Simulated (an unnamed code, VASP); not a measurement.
One calculation of LiRuSe2, two programs

```
CELL_PARAMETERS angstrom
3.57079 0.00000 0.00000
-1.78540 3.09239 0.00000
0.00000 0.00000 6.80195
ATOMIC_POSITIONS crystal
Li 0.33333 0.66667 0.50000
Ru 0.00000 0.00000 0.00000
Se 0.66667 0.33333 0.22074
Se 0.66667 0.33333 0.77926
```

Alike in both runs: task relaxation of cell and atoms; functional PBE; k mesh 18 × 18 × 8; occupations gaussian, width 0.1 eV; no spin polarisation.

|  | VASP | unnamed code |
| --- | --- | --- |
| version | VASP 6.6.1 | unnamed code |
| potentials or method | VASP PAW PBE potentials, release 64 (Li_sv, Ru_pv, Se) | scalar-relativistic, plane waves, PAW |
| plane-wave cutoff (eV) | 750 | 420 |
| valence electrons in the cell | 29 | 51 |

|  | VASP | unnamed code | unnamed code less VASP |
| --- | --- | --- | --- |
| gap on the k mesh at the Fermi level, each at its own relaxed structure (eV) | none | none | - |
| relaxed volume (Å³/atom) | 18.82 | 18.83 | +0.015 |
| relaxed length of the cell vector where the two differ most in proportion (Å) | 6.864 | 6.867 | +0.0035 |

A gap of «none» marks a metal or a gap that the smearing closes. VASP's potentials hold 29 valence electrons a cell and the unnamed code's 51, so a difference there can come from the potentials and not from the codes.

Cost of the runs:

- unnamed code: 129 s of wall time on 1 thread of an Arm Neoverse V2, started by `dft run input.yaml --threads 1 --pin off --max-ram 2560MiB --backend cpu --events-out ev --progress --plain --runs-dir out`.

Each time is that of a single run on a host shared with other jobs, which can slow it. The unnamed code's time covers its whole relaxation, of 3 steps. The unnamed code was a development build.
